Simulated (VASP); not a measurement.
# Sr2SeS (R-3m) in VASP: single point with LDA

Aim: the single point of Sr2SeS with LDA.

Program: VASP 6.6.1. These are calculated values, not measurements. Logs are shortened: lines on timing, memory, paths and dates and some standing lists are left out, and cuts for length are marked.

## (1) The cell of the first run

Symmetry: R-3m, No. 166, trigonal system. The conventional cell has a = 4.356 Å, b = 4.356 Å, c = 21.367 Å, α = 90.00°, β = 90.00°, γ = 120.00°. Within 4.0 Å of Sr (site symmetry 3m) lie 3 S at 3.05 Å and 3 Se at 3.12 Å. Se (site symmetry -3m) has 6 Sr at 3.12 Å within 4.1 Å. S (site symmetry -3m) has 6 Sr at 3.05 Å within 4.0 Å.

## (2) Single point, LDA

File INCAR:

```
SYSTEM = Sr2SeS
PREC = Accurate
ENCUT = 500
EDIFF = 1E-6
ISMEAR = 0
SIGMA = 0.1
LREAL = .False.
LASPH = .True.
NELM = 120
ALGO = Normal
ISIF = 2
LWAVE = .False.
LCHARG = .False.
GGA = CA
NBANDS = 24
GGA_COMPAT = .False.
```

File KPOINTS:

```
Automatic mesh
0
Gamma
  6 6 6
  0 0 0
```

File POSCAR:

```
Sr2SeS
1.0
    2.1781528691      1.2575571453      7.1221724763
   -2.1781528691      1.2575571453      7.1221724763
    0.0000000000     -2.5151142906      7.1221724763
Sr Se S
2 1 1
Direct
    0.2471840700      0.2471840700      0.2471840700
    0.7528159300      0.7528159300      0.7528159300
    0.0000000000      0.0000000000      0.0000000000
    0.5000000000      0.5000000000      0.5000000000
```

Potentials or basis: VASP PAW LDA potentials, release 64 (Sr_sv, Se, S).

Run with:

```bash
cat potpaw_LDA.64/Sr_sv/POTCAR potpaw_LDA.64/Se/POTCAR potpaw_LDA.64/S/POTCAR > POTCAR
mpirun -np 1 vasp_std > vasp.out
```

OUTCAR:

```text
SYSTEM = Sr2SeS
   PREC = Accurate
   ENCUT = 500
   EDIFF = 1E-6
   ISMEAR = 0
   LREAL = .False.
   LASPH = .True.
   NELM = 120
   ISIF = 2
   GGA = CA

 ion  position               nearest neighbor table
   1  0.247  0.247  0.247-   4 3.05   4 3.05   4 3.05   3 3.12   3 3.12   3 3.12   2 4.26   2 4.26
                             2 4.26   2 4.46   2 4.46   2 4.46
   2  0.753  0.753  0.753-   4 3.05   4 3.05   4 3.05   3 3.12   3 3.12   3 3.12   1 4.26   1 4.26
                             1 4.26   1 4.46   1 4.46   1 4.46
   3  0.000  0.000  0.000-   2 3.12   1 3.12   2 3.12   2 3.12   1 3.12   1 3.12
   4  0.500  0.500  0.500-   1 3.05   2 3.05   1 3.05   1 3.05   2 3.05   2 3.05

  LATTYP: Found a trigonal (rhomboedric) cell.
 ALAT       =     7.5532205500
 COS(alpha) =     0.8336808041

  Lattice vectors:

 A1 = (   2.1781528691,   1.2575571453,   7.1221724763)
 A2 = (  -2.1781528691,   1.2575571453,   7.1221724763)
 A3 = (   0.0000000000,  -2.5151142906,   7.1221724763)

Analysis of symmetry for initial positions (statically):
=====================================================================
 Subroutine PRICEL returns:
 Original cell was already a primitive cell.

 Routine SETGRP: Setting up the symmetry group for a
 trigonal (rhombohedral) supercell.

 Subroutine GETGRP returns: Found 12 space group operations
 (whereof 12 operations were pure point group operations)
 out of a pool of 12 trial point group operations.

The static configuration has the point symmetry D_3d.

Analysis of symmetry for dynamics (positions and initial velocities):
=====================================================================
 Subroutine PRICEL returns:
 Original cell was already a primitive cell.

 Routine SETGRP: Setting up the symmetry group for a
 trigonal (rhombohedral) supercell.

 Subroutine GETGRP returns: Found 12 space group operations
 (whereof 12 operations were pure point group operations)
 out of a pool of 12 trial point group operations.

The dynamic configuration has the point symmetry D_3d.

 Subroutine INISYM returns: Found 12 space group operations
 (whereof 12 operations are pure point group operations),
 and found     1 'primitive' translations

----------------------------------------------------------------------------------------

                                     Primitive cell

  volume of cell :     117.0523

  direct lattice vectors                    reciprocal lattice vectors
     2.178152869  1.257557145  7.122172476     0.229552300  0.132532082  0.046802199
    -2.178152869  1.257557145  7.122172476    -0.229552300  0.132532082  0.046802199
     0.000000000 -2.515114291  7.122172476     0.000000000 -0.265064164  0.046802199

  length of vectors
     7.553220550  7.553220550  7.553220550     0.269164368  0.269164368  0.269164368

  position of ions in fractional coordinates (direct lattice)
     0.247184070  0.247184070  0.247184070
     0.752815930  0.752815930  0.752815930
     0.000000000  0.000000000  0.000000000
     0.500000000  0.500000000  0.500000000

  ion indices of the primitive-cell ions
   primitive index   ion index
                 1           1
                 2           2
                 3           3
                 4           4

----------------------------------------------------------------------------------------

 KPOINTS: Automatic mesh

Automatic generation of k-mesh.
 Grid dimensions read from file:
 generate k-points for:    6    6    6

 Generating k-lattice:

  Cartesian coordinates                     Fractional coordinates (reciprocal lattice)
     0.038258717  0.022088680  0.007800366     0.166666667  0.000000000  0.000000000
    -0.038258717  0.022088680  0.007800366     0.000000000  0.166666667  0.000000000
     0.000000000 -0.044177361  0.007800366     0.000000000  0.000000000  0.166666667

  Length of vectors
     0.044860728  0.044860728  0.044860728

  Shift w.r.t. Gamma in fractional coordinates (k-lattice)
     0.000000000  0.000000000  0.000000000

 Subroutine IBZKPT returns following result:
 ===========================================

 Found     32 irreducible k-points:

 Following reciprocal coordinates:
            Coordinates               Weight
  0.000000  0.000000  0.000000      1.000000
  0.166667  0.000000  0.000000      6.000000
  0.333333  0.000000  0.000000      6.000000
  0.500000  0.000000  0.000000      3.000000
  0.166667  0.166667  0.000000      6.000000
  0.333333  0.166667  0.000000     12.000000
[... 16 lines left out ...]
  0.500000  0.500000  0.166667      6.000000
 -0.333333  0.500000  0.166667     12.000000
 [... further k-points ...]
   k-points           NKPTS =     32   k-points in BZ     NKDIM =     32   number of bands    NBANDS=     24
   number of dos      NEDOS =    301   number of ions     NIONS =      4
   total plane-waves  NPLWV = 175616
   dimension x,y,z NGX =    56 NGY =   56 NGZ =   56
   dimension x,y,z NGXF=   112 NGYF=  112 NGZF=  112
   ions per type =               2   1   1
   NGX,Y,Z   is equivalent  to a cutoff of  12.33, 12.33, 12.33 a.u.
   NGXF,Y,Z  is equivalent  to a cutoff of  24.65, 24.65, 24.65 a.u.
 SYSTEM =  Sr2SeS
   PREC   = accura    normal or accurate (medium, high low for compatibility)
   ISTART =      0    job   : 0-new  1-cont  2-samecut
   ICHARG =      2    charge: 1-file 2-atom 10-const
   ISPIN  =      1    spin polarized calculation?
   LNONCOLLINEAR =      F non collinear calculations
   LSORBIT =      F    spin-orbit coupling
   LASPH  =      T    aspherical Exc in radial PAW
   ENCUT  =  500.0 eV  36.75 Ry    6.06 a.u.  13.77 13.77 13.77*2*pi/ulx,y,z
   NELM   =    120;   NELMIN=  2; NELMDL= -5     # of ELM steps
   EDIFF  = 0.1E-05   stopping-criterion for ELM
   LREAL  =      F    real-space projection
   EDIFFG = 0.1E-04   stopping-criterion for IOM
   NSW    =      0    number of steps for IOM
   IBRION =     -1    ionic relax: 0-MD 1-quasi-New 2-CG
   NFREE  =      0    steps in history (QN), initial steepest desc. (CG)
   ISIF   =      2    stress and relaxation
   ISYM   =      2    0-nonsym 1-usesym 2-fastsym
   POTIM  = 0.5000    time-step for ionic-motion
   TEBEG  =    0.0;   TEEND  =   0.0 temperature during run
   PSTRESS=    0.0 pullay stress
   NELECT =      32.0000    total number of electrons
   NUPDOWN=      -1.0000    fix difference up-down
   EMIN   =  10.00;   EMAX   =-10.00  energy-range for DOS
   EFERMI =   0.00;   METHOD = LEGACY
   ISMEAR =     0;   SIGMA  =   0.10  broadening in eV -4-tet -1-fermi 0-gaus
   EFERMI_NEDOS =   21; number of points for ismear=-14 and -15
   IALGO  =     38    algorithm
   IMIX   =      4    mixing-type and parameters
     AMIX     =   0.40;   BMIX     =  1.00
     AMIX_MAG =   1.60;   BMIX_MAG =  1.00
  volume/ion in A,a.u.               =      29.26       197.48
  Fermi-wavevector in a.u.,A,eV,Ry     =   1.062506  2.007846 15.359887  1.128920
  Thomas-Fermi vector in A             =   2.197959
   LORBIT       =      0    0 simple, 1 ext, 2 COOP (PROOUT), +10 PAW based schemes
   GGA     = CA    functional components
   LHFCALC =     F    Hartree Fock is set to
   AEXX    =    0.0000 exact exchange contribution
   IVDW    =     0    specifies the selected vdW correction
   LEPSILON=     F    determine dielectric tensor
   LRPA    =     F    only Hartree local field effects (RPA)
 non-spin polarized calculation
 Gauss-broadening in eV      SIGMA  =   0.10
  energy-cutoff  :      500.00
  volume of cell :      117.05
 maximum number of plane-waves:      3000
   NGX = 27   NGY = 27   NGZ = 27

 number of electron      31.9999999 magnetization

 Free energy of the ion-electron system (eV)
  ---------------------------------------------------
  ext. energy  EPLUGINS =         0.00000000
  ---------------------------------------------------
  free energy    TOTEN  =       -21.25564417 eV

  energy without entropy =      -21.25564417  energy(sigma->0) =      -21.25564417

 E-fermi :   2.0201     XC(G=0):  -9.1610

 val. band max:        1.5950993185   @ k =   0.0000   0.0000   0.0000
 cond. band min:       3.6821922016   @ k =   0.5000   0.5000   0.0000
 fundamental gap:      2.0870928831
 Fermi energy:         2.0201037192

 k-point     1 :       0.0000    0.0000    0.0000
  band No.  band energies     occupation
      1     -32.0649      2.00000
      2     -32.0505      2.00000
      3     -14.4555      2.00000
      4     -14.1483      2.00000
      5     -14.1483      2.00000
      6     -14.1295      2.00000
[... 16 lines left out ...]
     23       6.4489      0.00000
     24       7.4938      0.00000

 k-point     2 :       0.1667    0.0000    0.0000
  band No.  band energies     occupation
      1     -32.0616      2.00000
      2     -32.0492      2.00000
      3     -14.4129      2.00000
      4     -14.1992      2.00000
      5     -14.1928      2.00000
      6     -14.1578      2.00000
[... 16 lines left out ...]
     23       7.0245      0.00000
     24       7.5650      0.00000

 k-point     3 :       0.3333    0.0000    0.0000
  band No.  band energies     occupation
      1     -32.0544      2.00000
      2     -32.0473      2.00000
      3     -14.3375      2.00000
      4     -14.3118      2.00000
      5     -14.2744      2.00000
      6     -14.1762      2.00000
[... 16 lines left out ...]
     23       7.6863      0.00000
     24       7.8676      0.00000

 k-point     4 :       0.5000    0.0000    0.0000
  band No.  band energies     occupation
      1     -32.0492      2.00000
      2     -32.0480      2.00000
      3     -14.3700      2.00000
      4     -14.3519      2.00000
      5     -14.2235      2.00000
      6     -14.2052      2.00000
[... 16 lines left out ...]
     23       8.3272      0.00000
     24       8.4413      0.00000

 k-point     5 :       0.1667    0.1667    0.0000
  band No.  band energies     occupation
      1     -32.0614      2.00000
      2     -32.0494      2.00000
      3     -14.4076      2.00000
      4     -14.2172      2.00000
      5     -14.1830      2.00000
      6     -14.1638      2.00000
[... 451 lines left out ...]
 k-point    22 :      -0.1667    0.3333    0.1667
  band No.  band energies     occupation
      1     -32.0509      2.00000
      2     -32.0463      2.00000
      3     -14.3896      2.00000
      4     -14.3017      2.00000
      5     -14.2404      2.00000
      6     -14.2349      2.00000
[... 16 lines left out ...]
     23       7.9134      0.00000
     24       8.2889      0.00000

 k-point    23 :       0.5000    0.5000    0.1667
  band No.  band energies     occupation
      1     -32.0531      2.00000
      2     -32.0486      2.00000
      3     -14.3941      2.00000
      4     -14.3244      2.00000
      5     -14.2027      2.00000
      6     -14.1954      2.00000
[... 16 lines left out ...]
     23       7.7259      0.00000
     24       8.5441      0.00000

 k-point    24 :      -0.3333    0.5000    0.1667
  band No.  band energies     occupation
      1     -32.0498      2.00000
      2     -32.0473      2.00000
      3     -14.4065      2.00000
      4     -14.3292      2.00000
      5     -14.2314      2.00000
      6     -14.1948      2.00000
[... 16 lines left out ...]
     23       8.2203      0.00000
     24       8.3265      0.00000

 [... further k-points ...]
[... 5 lines left out ...]
  --------------------------------------------------------------------------------------
  -------------------------------------------------------------------------------------
  Total       -2.3512118     -2.3512118     -2.3572761      0.0000000      0.0000000      0.0000000
  in kB      -32.1827026    -32.1827026    -32.2657088      0.0000000      0.0000000      0.0000000
  external PRESSURE =     -32.2103713 kB  Pullay stress =       0.0000000 kB

 VOLUME and BASIS-vectors are now :
 -----------------------------------------------------------------------------
  energy-cutoff  :      500.00
  volume of cell :      117.05
      direct lattice vectors                 reciprocal lattice vectors
     2.178152869  1.257557145  7.122172476     0.229552300  0.132532082  0.046802199
    -2.178152869  1.257557145  7.122172476    -0.229552300  0.132532082  0.046802199
     0.000000000 -2.515114291  7.122172476     0.000000000 -0.265064164  0.046802199

 POSITION                                       TOTAL-FORCE (eV/Angst)
 -----------------------------------------------------------------------------------
      0.00000      0.00000      5.28146        -0.000000      0.000000      0.009625
      0.00000      0.00000     16.08505        -0.000000     -0.000000     -0.009625
      0.00000      0.00000      0.00000        -0.000000     -0.000000     -0.000000
      0.00000      0.00000     10.68326         0.000000     -0.000000     -0.000000
 -----------------------------------------------------------------------------------
    total drift:                               -0.000000     -0.000000      0.000000

  FREE ENERGIE OF THE ION-ELECTRON SYSTEM (eV)
  ---------------------------------------------------
  free  energy   TOTEN  =       -21.2556441659 eV

  energy  without entropy=      -21.2556441659  energy(sigma->0) =      -21.25564417
```

Wall time 3.5 min (1 thread of Intel Xeon 8481C, shared host); peak memory 0.37 GiB.

What came out:

- Free energy: -21.2556 eV
- Pressure: -3.2 GPa
- Largest force: 0.010 eV/Å
- Band gap on the k mesh: 2.09 eV (least direct gap 2.61 eV)

Forces in eV/Å, atoms in the order of the input:
```
Sr   0.000  0.000  0.010
Sr   0.000  0.000 -0.010
Se   0.000  0.000  0.000
S    0.000  0.000  0.000
```

Caveat: the cell stands under tension. A k mesh can miss the band edges.
